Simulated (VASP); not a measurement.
Set up this calculation in VASP 6.6.1, as the native input.

| Property | Result |
| --- | --- |
| Task | single point |
| Functional | r2SCAN |
| Potentials or basis | VASP PAW PBE potentials, release 64 (Ti_sv, Si) |
| Cutoff | 520 eV |
| k mesh | 10 × 6 × 8 |
| Occupations | gaussian, width 0.1 eV |
| Spin | no spin polarisation |
| Dipole correction | no |
| Further INCAR settings | ALGO = Normal; EDIFF = 1e-06; NBANDS = 42 |

Crystal: TiSi.

```
Ti Si
1.0
     3.61800    0.00000    0.00000
     0.00000    6.49200    0.00000
     0.00000    0.00000    4.97300
Ti Si
4 4
Direct
  0.00000 0.50000 0.00000
  0.50000 0.50000 0.50000
  0.50000 0.00000 0.50000
  0.00000 0.00000 0.00000
  0.00000 0.76600 0.62500
  0.00000 0.23400 0.62500
  0.50000 0.28800 0.07800
  0.50000 0.71200 0.07800
```

The input as run:

POSCAR

```
TiSi
1.0
    3.6180000000      0.0000000000      0.0000000000
    0.0000000000      6.4920000000      0.0000000000
    0.0000000000      0.0000000000      4.9730000000
Ti Si
4 4
Direct
    0.0000000000      0.5000000000      0.0000000000
    0.5000000000      0.5000000000      0.5000000000
    0.5000000000      0.0000000000      0.5000000000
    0.0000000000      0.0000000000      0.0000000000
    0.0000000000      0.7660000000      0.6250000000
    0.0000000000      0.2340000000      0.6250000000
    0.5000000000      0.2880000000      0.0780000000
    0.5000000000      0.7120000000      0.0780000000
```

INCAR.step1

```
PREC = Accurate ; ENCUT = 520
ISMEAR = 0 ; SIGMA = 0.1
LREAL = False ; LASPH = True
NELM = 60 ; NBANDS = 42
GGA = PE ; ALGO = Normal
EDIFF = 1E-4 ; LWAVE = True
LCHARG = False
```

INCAR.step2

```
PREC = Accurate ; ENCUT = 520
EDIFF = 1E-6 ; ISMEAR = 0
SIGMA = 0.1 ; LREAL = False
LASPH = True ; NELM = 60
ALGO = Normal ; ISIF = 2
LWAVE = False ; LCHARG = True
METAGGA = R2SCAN ; LMIXTAU = True
LELF = True ; LVHAR = True
NBANDS = 42 ; ISTART = 1
```

KPOINTS

```
regular mesh
0
Gamma
  10 6 8
```

Potentials or basis: VASP PAW PBE potentials, release 64 (Ti_sv, Si).

Launch:

```sh
$ cat potpaw_PBE.64/Ti_sv/POTCAR potpaw_PBE.64/Si/POTCAR > POTCAR
$ cp INCAR.step1 INCAR
$ mpirun -np 1 vasp_std > vasp.out
$ cp INCAR.step2 INCAR
$ mpirun -np 1 vasp_std > vasp.out
```

Results of the run:

```yaml
Pressure: 17.0 GPa
Largest_force: 3.512 eV/Å
Band_gap_on_the_k_mesh: zero (bands 32 and 33 overlap by 0.72 eV)
```

Caveat: the stress differs along the axes, from 4 to 29 GPa; the PAW data sets were made with another functional, which shifts forces and pressure a little.

It took 44 min on 1 thread of Oxide Virtual Turin-like Processor, with other jobs on the host, peak memory 0.51 GiB.
